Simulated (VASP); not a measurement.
# Li2F in VASP: further runs

Runs on Li2F. Level: PBE. Tasks: single point.

Program: VASP 6.6.1. These are calculated values, not measurements. Logs are shortened: lines on timing, memory, paths and dates and some standing lists are left out, and cuts for length are marked.

## Step 1: The cell of the first run

The cell holds a sheet with vacuum, 3 atoms: a = 2.939 Å, b = 2.939 Å, c = 27.486 Å, α = 90.00°, β = 90.00°, γ = 120.00°.

The cell was generated, and may not be a known phase.

## Step 2: Single point, PBE

INCAR

```
SYSTEM = Li2F
  PREC = Accurate
  ENCUT = 520
  EDIFF = 1E-6
  ISMEAR = 0
  SIGMA = 0.1
  LREAL = .False.
  LASPH = .True.
  NELM = 80
  ALGO = Normal
  ISIF = 2
  LWAVE = .False.
  LCHARG = .True.
  LDIPOL = .True.
  IDIPOL = 3
  DIPOL = 0.5 0.5 0.291
  GGA = PE
  LELF = .True.
  LVHAR = .True.
  LVACPOTAV = .True.
  NBANDS = 14
```

KPOINTS

```
Automatic mesh
0
Gamma
  18 18 1
  0 0 0
```

POSCAR

```
Li2F
1.0
    2.9388526102     -0.0000000031      0.0000000000
   -1.4694263024      2.5451210200      0.0000000000
    0.0000000000      0.0000000000     27.4862067200
Li F
2 1
Direct
    0.6666666667      0.3333333333      0.2482742427
    0.3333333333      0.6666666667      0.3338359104
    0.0000000000      0.0000000000      0.2910550765
```

Potentials or basis: VASP PAW PBE potentials, release 64 (Li_sv, F).

The run is started by

```bash
$ cat potpaw_PBE.64/Li_sv/POTCAR potpaw_PBE.64/F/POTCAR > POTCAR
$ mpirun -np 1 vasp_std > vasp.out
```

OUTCAR:

```text
SYSTEM = Li2F
   PREC = Accurate
   ENCUT = 520
   EDIFF = 1E-6
   ISMEAR = 0
   LREAL = .False.
   LASPH = .True.
   NELM = 80
   ISIF = 2
   GGA = PE

 ion  position               nearest neighbor table
   1  0.667  0.333  0.248-   3 2.06   3 2.06   3 2.06
   2  0.333  0.667  0.334-   3 2.06   3 2.06   3 2.06
   3  0.000  0.000  0.291-   1 2.06   1 2.06   1 2.06   2 2.06   2 2.06   2 2.06

  LATTYP: Found a hexagonal cell.
 ALAT       =     2.9388526102
 C/A-ratio  =     9.3526999703

  Lattice vectors:

 A1 = (   2.9388526102,  -0.0000000031,   0.0000000000)
 A2 = (  -1.4694263024,   2.5451210200,   0.0000000000)
 A3 = (   0.0000000000,   0.0000000000,  27.4862067200)

Analysis of symmetry for initial positions (statically):
=====================================================================
 Subroutine PRICEL returns:
 Original cell was already a primitive cell.

 Routine SETGRP: Setting up the symmetry group for a
 hexagonal supercell.

 Subroutine GETGRP returns: Found 12 space group operations
 (whereof  6 operations were pure point group operations)
 out of a pool of 24 trial point group operations.

The static configuration has the point symmetry C_3v.
 The point group associated with its full space group is D_3d.

Analysis of symmetry for dynamics (positions and initial velocities):
=====================================================================
 Subroutine PRICEL returns:
 Original cell was already a primitive cell.

 Routine SETGRP: Setting up the symmetry group for a
 hexagonal supercell.

 Subroutine GETGRP returns: Found 12 space group operations
 (whereof  6 operations were pure point group operations)
 out of a pool of 24 trial point group operations.

The dynamic configuration has the point symmetry C_3v.
 The point group associated with its full space group is D_3d.

 Subroutine INISYM returns: Found 12 space group operations
 (whereof  6 operations are pure point group operations),
 and found     1 'primitive' translations

----------------------------------------------------------------------------------------

                                     Primitive cell

  volume of cell :     205.5896

  direct lattice vectors                    reciprocal lattice vectors
     2.938852610 -0.000000003  0.000000000     0.340268851  0.196454312  0.000000000
    -1.469426302  2.545121020  0.000000000     0.000000000  0.392908625  0.000000000
     0.000000000  0.000000000 27.486206720     0.000000000  0.000000000  0.036381885

  length of vectors
     2.938852610  2.938852610 27.486206720     0.392908625  0.392908625  0.036381885

  position of ions in fractional coordinates (direct lattice)
     0.666666667  0.333333333  0.248274243
     0.333333333  0.666666667  0.333835910
     0.000000000  0.000000000  0.291055077

  ion indices of the primitive-cell ions
   primitive index   ion index
                 1           1
                 2           2
                 3           3

----------------------------------------------------------------------------------------

 KPOINTS: Automatic mesh

Automatic generation of k-mesh.
 Grid dimensions read from file:
 generate k-points for:   18   18    1

 Generating k-lattice:

  Cartesian coordinates                     Fractional coordinates (reciprocal lattice)
     0.018903825  0.010914128  0.000000000     0.055555556  0.000000000  0.000000000
     0.000000000  0.021828257  0.000000000     0.000000000  0.055555556  0.000000000
     0.000000000  0.000000000  0.036381885     0.000000000  0.000000000  1.000000000

  Length of vectors
     0.021828257  0.021828257  0.036381885

  Shift w.r.t. Gamma in fractional coordinates (k-lattice)
     0.000000000  0.000000000  0.000000000

 Subroutine IBZKPT returns following result:
 ===========================================

 Found     37 irreducible k-points:

 Following reciprocal coordinates:
            Coordinates               Weight
  0.000000  0.000000  0.000000      1.000000
  0.055556  0.000000  0.000000      6.000000
  0.111111  0.000000  0.000000      6.000000
  0.166667 -0.000000  0.000000      6.000000
  0.222222 -0.000000  0.000000      6.000000
  0.277778  0.000000  0.000000      6.000000
[... 16 lines left out ...]
  0.333333  0.111111  0.000000     12.000000
  0.388889  0.111111  0.000000     12.000000
 [... further k-points ...]
   k-points           NKPTS =     37   k-points in BZ     NKDIM =     37   number of bands    NBANDS=     14
   number of dos      NEDOS =    301   number of ions     NIONS =      3
   total plane-waves  NPLWV = 120960
   dimension x,y,z NGX =    24 NGY =   24 NGZ =  210
   dimension x,y,z NGXF=    48 NGYF=   48 NGZF=  420
   ions per type =               2   1
   NGX,Y,Z   is equivalent  to a cutoff of  13.58, 13.58, 12.70 a.u.
   NGXF,Y,Z  is equivalent  to a cutoff of  27.15, 27.15, 25.40 a.u.
 SYSTEM =  Li2F
   PREC   = accura    normal or accurate (medium, high low for compatibility)
   ISTART =      0    job   : 0-new  1-cont  2-samecut
   ICHARG =      2    charge: 1-file 2-atom 10-const
   ISPIN  =      1    spin polarized calculation?
   LNONCOLLINEAR =      F non collinear calculations
   LSORBIT =      F    spin-orbit coupling
   LASPH  =      T    aspherical Exc in radial PAW
   ENCUT  =  520.0 eV  38.22 Ry    6.18 a.u.   5.46  5.46 51.11*2*pi/ulx,y,z
   NELM   =     80;   NELMIN=  2; NELMDL= -5     # of ELM steps
   EDIFF  = 0.1E-05   stopping-criterion for ELM
   LREAL  =      F    real-space projection
   EDIFFG = 0.1E-04   stopping-criterion for IOM
   NSW    =      0    number of steps for IOM
   IBRION =     -1    ionic relax: 0-MD 1-quasi-New 2-CG
   NFREE  =      0    steps in history (QN), initial steepest desc. (CG)
   ISIF   =      2    stress and relaxation
   ISYM   =      2    0-nonsym 1-usesym 2-fastsym
   POTIM  = 0.5000    time-step for ionic-motion
   TEBEG  =    0.0;   TEEND  =   0.0 temperature during run
   PSTRESS=    0.0 pullay stress
   NELECT =      13.0000    total number of electrons
   NUPDOWN=      -1.0000    fix difference up-down
   EMIN   =  10.00;   EMAX   =-10.00  energy-range for DOS
   EFERMI =   0.00;   METHOD = LEGACY
   ISMEAR =     0;   SIGMA  =   0.10  broadening in eV -4-tet -1-fermi 0-gaus
   EFERMI_NEDOS =   21; number of points for ismear=-14 and -15
   IALGO  =     38    algorithm
   IMIX   =      4    mixing-type and parameters
     AMIX     =   0.40;   BMIX     =  1.00
     AMIX_MAG =   1.60;   BMIX_MAG =  1.00
  volume/ion in A,a.u.               =      68.53       462.46
  Fermi-wavevector in a.u.,A,eV,Ry     =   0.652212  1.232502  5.787657  0.425381
  Thomas-Fermi vector in A             =   1.722060
   LORBIT       =      0    0 simple, 1 ext, 2 COOP (PROOUT), +10 PAW based schemes
   GGA     = PE    functional components
   LHFCALC =     F    Hartree Fock is set to
   AEXX    =    0.0000 exact exchange contribution
   IVDW    =     0    specifies the selected vdW correction
   LEPSILON=     F    determine dielectric tensor
   LRPA    =     F    only Hartree local field effects (RPA)
 non-spin polarized calculation
 Gauss-broadening in eV      SIGMA  =   0.10
  energy-cutoff  :      520.00
  volume of cell :      205.59
 maximum number of plane-waves:      5639
 NGX is ok and might be reduce to    24

 dipolmoment           0.000000      0.000000     -0.000007 electrons x Angstroem

 number of electron      13.0000009 magnetization

 dipolmoment           0.000000      0.000000      0.000001 electrons x Angstroem

 Free energy of the ion-electron system (eV)
  ---------------------------------------------------
  ext. energy  EPLUGINS =         0.00000000
  ---------------------------------------------------
  free energy    TOTEN  =       -10.46720809 eV

  energy without entropy =      -10.46235049  energy(sigma->0) =      -10.46477929

 E-fermi :  -2.6593     XC(G=0):  -2.1621

 val. band max:       -2.6595408367   @ k =   0.2222   0.1111   0.0000
 cond. band min:      -2.5487438433   @ k =   0.1667   0.1111   0.0000
 fundamental gap:      0.1107969934
 Fermi energy:        -2.6593497126

 k-point     1 :       0.0000    0.0000    0.0000
  band No.  band energies     occupation
      1     -50.7736      2.00000
      2     -50.7507      2.00000
      3     -29.5065      2.00000
      4     -11.2639      2.00000
      5     -10.0732      2.00000
      6     -10.0732      2.00000
      7      -4.2518      2.00000
      8      -3.5922      2.00000
      9      -0.5156      0.00000
     10       1.0108      0.00000
     11       1.2481      0.00000
     12       1.6963      0.00000
     13       2.0291      0.00000
     14       2.7739      0.00000

 k-point     2 :       0.0556    0.0000    0.0000
  band No.  band energies     occupation
      1     -50.7727      2.00000
      2     -50.7502      2.00000
      3     -29.4984      2.00000
      4     -11.2562      2.00000
      5     -10.1455      2.00000
      6     -10.0873      2.00000
      7      -4.1909      2.00000
      8      -3.5360      2.00000
      9      -0.4245      0.00000
     10       1.0749      0.00000
     11       1.3235      0.00000
     12       1.7694      0.00000
     13       2.0964      0.00000
     14       2.8468      0.00000

 k-point     3 :       0.1111    0.0000    0.0000
  band No.  band energies     occupation
      1     -50.7703      2.00000
      2     -50.7488      2.00000
      3     -29.4750      2.00000
      4     -11.2342      2.00000
      5     -10.3471      2.00000
      6     -10.1277      2.00000
      7      -4.0108      2.00000
      8      -3.3682      2.00000
      9      -0.1645      0.00000
     10       1.2658      0.00000
     11       1.5489      0.00000
     12       1.9885      0.00000
     13       2.2975      0.00000
     14       3.0652      0.00000

 k-point     4 :       0.1667   -0.0000    0.0000
  band No.  band energies     occupation
      1     -50.7665      2.00000
      2     -50.7467      2.00000
      3     -29.4386      2.00000
      4     -11.2014      2.00000
      5     -10.6383      2.00000
      6     -10.1888      2.00000
      7      -3.7178      2.00000
      8      -3.0911      2.00000
      9       0.2300      0.00000
     10       1.5780      0.00000
     11       1.9208      0.00000
     12       2.3527      0.00000
     13       2.6294      0.00000
     14       3.4279      0.00000

 k-point     5 :       0.2222   -0.0000    0.0000
  band No.  band energies     occupation
      1     -50.7618      2.00000
      2     -50.7442      2.00000
      3     -29.3934      2.00000
      4     -11.1768      2.00000
      5     -10.9565      2.00000
      6     -10.2626      2.00000
      7      -3.3221      2.00000
      8      -2.7089      1.51694
      9       0.7142      0.00000
     10       1.9982      0.00000
     11       2.4329      0.00000
[... 276 lines left out ...]
 k-point    22 :       0.2778    0.1111    0.0000
  band No.  band energies     occupation
      1     -50.7504      2.00000
      2     -50.7389      2.00000
      3     -29.2855      2.00000
      4     -11.6258      2.00000
      5     -11.0325      2.00000
      6     -10.5396      2.00000
      7      -2.1102      0.00000
      8      -1.5085      0.00000
      9       1.9425      0.00000
     10       3.0094      0.00000
     11       4.0370      0.00000
     12       4.2762      0.00000
     13       4.4819      0.00000
     14       4.9660      0.00000

 k-point    23 :       0.3333    0.1111    0.0000
  band No.  band energies     occupation
      1     -50.7463      2.00000
      2     -50.7376      2.00000
      3     -29.2492      2.00000
      4     -11.8337      2.00000
      5     -10.9877      2.00000
      6     -10.6190      2.00000
      7      -1.5600      0.00000
      8      -0.8598      0.00000
      9       2.2262      0.00000
     10       2.8818      0.00000
     11       4.4055      0.00000
     12       4.7254      0.00000
     13       5.0897      0.00000
     14       5.4472      0.00000

 k-point    24 :       0.3889    0.1111    0.0000
  band No.  band energies     occupation
      1     -50.7433      2.00000
      2     -50.7369      2.00000
      3     -29.2253      2.00000
      4     -11.9665      2.00000
      5     -10.9545      2.00000
      6     -10.6733      2.00000
      7      -1.1195      0.00000
      8      -0.1699      0.00000
      9       2.1847      0.00000
     10       2.2281      0.00000
     11       4.6138      0.00000
     12       5.1256      0.00000
     13       5.9832      0.00000
     14       6.2065      0.00000

 [... further k-points ...]
[... 5 lines left out ...]
  --------------------------------------------------------------------------------------
  -------------------------------------------------------------------------------------
  Total       -0.0208912     -0.0208912     -0.0819422     -0.0000000      0.0000000      0.0000000
  in kB       -0.1628070     -0.1628070     -0.6385829     -0.0000000      0.0000000      0.0000000
  external PRESSURE =      -0.3213989 kB  Pullay stress =       0.0000000 kB

 VOLUME and BASIS-vectors are now :
 -----------------------------------------------------------------------------
  energy-cutoff  :      520.00
  volume of cell :      205.59
      direct lattice vectors                 reciprocal lattice vectors
     2.938852610 -0.000000003  0.000000000     0.340268851  0.196454312  0.000000000
    -1.469426302  2.545121020  0.000000000     0.000000000  0.392908625  0.000000000
     0.000000000  0.000000000 27.486206720     0.000000000  0.000000000  0.036381885

 POSITION                                       TOTAL-FORCE (eV/Angst)
 -----------------------------------------------------------------------------------
      1.46943      0.84837      6.82412         0.000000      0.000000      0.006222
      0.00000      1.69675      9.17588        -0.000000     -0.000000     -0.006222
      0.00000      0.00000      8.00000        -0.000000      0.000000      0.000000
 -----------------------------------------------------------------------------------
    total drift:                                0.000000      0.000000      0.000059

  FREE ENERGIE OF THE ION-ELECTRON SYSTEM (eV)
  ---------------------------------------------------
  free  energy   TOTEN  =       -10.4672080855 eV

  energy  without entropy=      -10.4623504898  energy(sigma->0) =      -10.46477929

 vacuum level on the upper side and lower side of the slab         1.498         1.498
```

Wall time 3.1 min (1 thread of Intel Xeon Platinum 8375C at 2.90GHz (Ice Lake), shared host); peak memory 0.36 GiB.

What came out:

```yaml
Free_energy: -10.4672 eV
Largest_force: 0.006 eV/Å
Band_gap_on_the_k_mesh: zero (an odd number of electrons rules out a gap without spin polarisation)
```

Forces in eV/Å, atoms in the order of the input:
```
Li   0.000  0.000  0.006
Li   0.000  0.000 -0.006
F    0.000  0.000  0.000
```

Caveat: the cutoff is under 1.25 times the usual one of these potentials, so pressure, stress and relaxed cells hold a basis-set (Pulay) error.

## Step 3: Single point, PBE

This run uses another cell than the first one.

INCAR

```
SYSTEM = Li2F
PREC = Accurate
ENCUT = 520
EDIFF = 1E-6
ISMEAR = 0
SIGMA = 0.1
LREAL = .FALSE.
LASPH = .TRUE.
NELM = 60
ALGO = Normal
ISIF = 2
LWAVE = .FALSE.
LCHARG = .TRUE.
LDIPOL = .TRUE.
IDIPOL = 3
DIPOL = 0.5 0.5 0.281
GGA = PE
LELF = .TRUE.
LVHAR = .TRUE.
LVACPOTAV = .TRUE.
NBANDS = 14
```

KPOINTS

```
regular mesh
0
G
  18 18 1
  0 0 0
```

POSCAR

```
Li2F
1.0
    2.9438410757     -0.0000000031      0.0000000000
   -1.4719205351      2.5494411578      0.0000000000
    0.0000000000      0.0000000000     28.5035313714
Li F
2 1
Direct
    0.6666666667      0.3333333333      0.2394958994
    0.3333333333      0.6666666667      0.3218380558
    0.0000000000      0.0000000000      0.2806669776
```

Potentials or basis: VASP PAW PBE potentials, release 64 (Li_sv, F).

The run is started by

```bash
$ cat potpaw_PBE.64/Li_sv/POTCAR potpaw_PBE.64/F/POTCAR > POTCAR
$ mpirun -np 1 vasp_std > vasp.out
```

Run time: 2.9 min. Hardware: 1 thread of Intel Xeon Platinum 8375C at 2.90GHz (Ice Lake), shared host; peak memory 0.37 GiB.

Results (log left out):

| Property | Result |
| --- | --- |
| Free energy | -10.4673 eV |
| Band gap on the k mesh | zero (an odd number of electrons rules out a gap without spin polarisation) |

Levels at points of the mesh, in eV from the Fermi level:
```
           k point  band 4  band 5  band 6  band 7  band 8  band 9
(0.00, 0.00, 0.00)   -8.60   -7.42   -7.42   -1.59   -0.93    2.13
(0.50, 0.00, 0.00)   -9.42   -8.29   -7.87    1.45    2.81    4.31
```

Caveat: the cutoff is under 1.25 times the usual one of these potentials, so pressure, stress and relaxed cells hold a basis-set (Pulay) error.

The gap in the log of VASP goes by the Fermi energy; the results here count the filled bands.